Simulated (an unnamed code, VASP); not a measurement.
# One calculation of Ti, two programs

```
Ti
1.0
     0.00000    2.05515    2.06543
     2.05515    0.00000    2.06543
     2.05515    2.05515    0.00000
Ti
1
Direct
  0.00000 0.00000 0.00000
```

Change from the starting cell: strain +0.0050 x Voigt [0, 0, 1, 0, 0, 0], atoms carried along.

Alike in both runs: task single point; functional r2SCAN; k mesh 26 × 26 × 26; occupations gaussian, width 0.15 eV; no spin polarisation.

|  | VASP | unnamed code |
| --- | --- | --- |
| version | VASP 6.6.1 | unnamed code |
| potentials or method | VASP PAW PBE potentials, release 64 (Ti_sv) | scalar-relativistic, plane waves, PAW |
| plane-wave cutoff (eV) | 520 | 500 |
| valence electrons in the cell | 12 | 12 |

```tsv
	VASP	unnamed code	unnamed code less VASP
gap on the k mesh at the Fermi level (eV)	none	none	-
pressure (GPa)	-0.1	-0.5	-0.39
traceless stress, the component that is largest in VASP (GPa)	-0.11	-0.11	+0.001
```

VASP's potentials were made for PBE, not for r2SCAN. A gap of «none» marks a metal or a gap that the smearing closes.

Cost of the runs:

|  | VASP | unnamed code |
| --- | --- | --- |
| wall time | not given | 33 s |
| run on | 1 core | 1 thread |
| processor | virtual AMD Turin | Intel Xeon Platinum 8175M (Skylake/Cascade Lake) |
| launch command | `mpirun -np 1 vasp_std > vasp.out` | `dft run input.yaml --threads 1 --pin off --max-ram 2560MiB --backend cpu --events-out ev --progress --plain --runs-dir out` |

Each time is that of a single run on a host shared with other jobs, which can slow it. A run may also have computed things that aren't shown. The unnamed code was a development build. These times show the scale of the cost.
